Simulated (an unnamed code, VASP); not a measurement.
## One calculation of Ga, two programs

File INCAR:

```
SYSTEM = Ga
PREC = Accurate ; ENCUT = 500
EDIFF = 1E-6 ; ISMEAR = 1
SIGMA = 0.05 ; LREAL = .FALSE.
LASPH = .TRUE. ; NELM = 120
ALGO = Normal ; ISIF = 2
LWAVE = .FALSE. ; LCHARG = .TRUE.
GGA = CA ; LELF = .TRUE.
LVHAR = .TRUE. ; NBANDS = 34
GGA_COMPAT = .FALSE.
```

File KPOINTS:

```
regular mesh
0
G
  9 9 7
  0 0 0
```

POSCAR

```
Ga
1.0
    2.2615000000     -3.8305000000      0.0000000000
    2.2615000000      3.8305000000      0.0000000000
    0.0000000000      0.0000000000      4.5240000000
Ga
4
Direct
    0.3451000000      0.6549000000      0.4190000000
    0.1549000000      0.8451000000      0.9190000000
    0.6549000000      0.3451000000      0.5810000000
    0.8451000000      0.1549000000      0.0810000000
```

Input for the unnamed code:

```yaml
crystal:
  lattice:
    - [2.2615, -3.8305, 0.0]
    - [2.2615, 3.8305, 0.0]
    - [0.0, 0.0, 4.524]
  atoms:
    - { symbol: Ga, position: [0.3451, 0.6549, 0.419] }
    - { symbol: Ga, position: [0.1549, 0.8451, 0.919] }
    - { symbol: Ga, position: [0.6549, 0.3451, 0.581] }
    - { symbol: Ga, position: [0.8451, 0.1549, 0.081] }
hamiltonian:
  xc: lda
kpoints:
  mp_grid: { grid: [9, 9, 7] }
scf:
  occupations: { method: methfessel_paxton, width: 0.05 }
  convergence: { dr2_threshold: 1.0e-11 }
basis:
  ecutwfc: 600
output:
  forces: true
```

Alike in both runs: task single point; functional LDA; k mesh 9 × 9 × 7; occupations methfessel-paxton of order 1, width 0.05 eV; no spin polarisation.

|  | VASP | unnamed code |
| --- | --- | --- |
| version | VASP 6.6.1 | unnamed code |
| potentials or method | VASP PAW LDA potentials, release 64 (Ga_d) | scalar-relativistic, plane waves, PAW |
| plane-wave cutoff (eV) | 500 | 600 |
| valence electrons in the cell | 52 | 52 |

```csv
,VASP,unnamed code,unnamed code less VASP
rms of the force components (eV/Å),0.086,0.086,+0.0006
```

LDA's correlation is that of Perdew and Zunger in VASP and of Perdew and Wang (1992) in the unnamed code. Atom by atom the forces differ by 0.001 eV/Å (rms over components).

Cost of the runs:

- unnamed code: 10 s of wall time on 2 threads of an Arm Neoverse V2, started by `dft run input.yaml --threads 2 --pin off --max-ram 6144MiB --backend cpu --events-out ev --progress --plain --runs-dir out`.

Each run was timed once on a host shared with other jobs, which can slow it. A time includes anything else that the run computed. The unnamed code was a development build. These times show the scale of the cost.
